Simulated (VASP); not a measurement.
## Si: single point with HSE06

The system is Si.

```
Si
1.0
     0.00000    8.20502    8.20502
     8.20502    0.00000    8.20502
     8.20502    8.20502    0.00000
Si
54
Direct
  0.25000 0.25000 0.25000
  0.16667 0.16667 0.16667
  0.25000 0.25000 0.58333
  0.16667 0.16667 0.50000
  0.25000 0.25000 0.91667
  0.16667 0.16667 0.83333
  0.25000 0.58333 0.25000
  0.16667 0.50000 0.16667
  0.25000 0.58333 0.58333
  0.16667 0.50000 0.50000
  0.25000 0.58333 0.91667
  0.16667 0.50000 0.83333
  0.25000 0.91667 0.25000
  0.16667 0.83333 0.16667
  0.25000 0.91667 0.58333
  0.16667 0.83333 0.50000
  0.25000 0.91667 0.91667
  0.16667 0.83333 0.83333
  0.58333 0.25000 0.25000
  0.50000 0.16667 0.16667
  0.58333 0.25000 0.58333
  0.50000 0.16667 0.50000
  0.58333 0.25000 0.91667
  0.50000 0.16667 0.83333
  0.58333 0.58333 0.25000
  0.50000 0.50000 0.16667
  0.58333 0.58333 0.58333
  0.50000 0.50000 0.50000
  0.58333 0.58333 0.91667
  0.50000 0.50000 0.83333
  0.58333 0.91667 0.25000
  0.50000 0.83333 0.16667
  0.58333 0.91667 0.58333
  0.50000 0.83333 0.50000
  0.58333 0.91667 0.91667
  0.50000 0.83333 0.83333
  0.91667 0.25000 0.25000
  0.83333 0.16667 0.16667
  0.91667 0.25000 0.58333
  0.83333 0.16667 0.50000
  0.91667 0.25000 0.91667
  0.83333 0.16667 0.83333
  0.91667 0.58333 0.25000
  0.83333 0.50000 0.16667
  0.91667 0.58333 0.58333
  0.83333 0.50000 0.50000
  0.91667 0.58333 0.91667
  0.83333 0.50000 0.83333
  0.91667 0.91667 0.25000
  0.83333 0.83333 0.16667
  0.91667 0.91667 0.58333
  0.83333 0.83333 0.50000
  0.91667 0.91667 0.91667
  0.83333 0.83333 0.83333
```

```json
{
  "Program": "VASP 6.6.1",
  "Task": "single point",
  "Functional": "HSE06",
  "Potentials or basis": "VASP PAW PBE potentials, release 64 (Si)",
  "Cutoff": "400 eV",
  "k mesh": "1 × 1 × 1, shifted",
  "Occupations": "fermi-dirac, width 0.01 eV",
  "Spin": "no spin polarisation"
}
```

- Pressure: -1.0 GPa
- Band gap on the k mesh: 1.69 eV

Levels at points of the mesh, in eV from the valence-band top:
```tsv
k point	band 106	band 107	band 108	band 109	band 110	band 111
(0.25, 0.25, 0.25)	-0.65	0.00	0.00	1.69	1.69	1.69
```

It took 2.8 h on 1 thread of Intel Xeon 8259CL, on a shared host, peak memory 1.2 GiB.

Caveat: the k points lie up to 0.66 Å⁻¹ apart; the PAW data sets were made with another functional, which shifts forces and pressure a little; a shifted mesh leaves out Γ, where band edges can lie. A k mesh can miss the band edges.
